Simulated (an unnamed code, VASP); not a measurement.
**H: VASP beside the unnamed code**

```
CELL_PARAMETERS angstrom
-1.69153 1.69153 2.05847
1.69153 -1.69153 2.05847
1.69153 1.69153 -2.05847
ATOMIC_POSITIONS crystal
H 0.09014 0.09014 0.00000
H 0.90986 0.90986 0.00000
```

Alike in both runs: functional r2SCANh; dispersion D3(BJ); k mesh 6 × 6 × 6; no spin polarisation.

|  | VASP | unnamed code |
| --- | --- | --- |
| version | VASP 6.6.1 | unnamed code |
| potentials or method | VASP PAW PBE potentials, release 64 (H) | unnamed-code PAW |
| plane-wave cutoff (eV) | 520 | 500 |
| occupations | gaussian, width 0.01 eV | fixed |
| valence electrons in the cell | 2 | 2 |
| task | single point | electrostatic potential |

The unnamed code gave:

```
gap on the k mesh at the Fermi level (eV)                     : 10.46
least direct gap on the mesh (eV)                             : 11.30
pressure (GPa)                                                : 0.0
traceless stress, the component that is largest in VASP (GPa) : -0.09
rms of the force components (eV/Å)                            : 0.022
```

**Question.** Which values does VASP return?

**Answer.** gap on the k mesh at the Fermi level (eV): 10.47; least direct gap on the mesh (eV): 11.31; pressure (GPa): -0.2; traceless stress, the component that is largest in VASP (GPa): -0.10; rms of the force components (eV/Å): 0.017.

VASP's potentials were made for PBE, not for r2SCANh. Atom by atom the forces differ by 0.005 eV/Å (rms over components).

The k mesh is coarse, so the values compare programs but aren't converged.

How long it took:

- unnamed code: 6.2 s of wall time on 2 threads of an Arm Neoverse V1, started by `dft run input.yaml --threads 2 --pin off --max-ram 5120MiB --backend cpu --events-out ev --progress --plain --runs-dir out`.

Each run was timed once on a shared host, so it is rough. A time includes anything else that the run computed. The unnamed code was a development build.
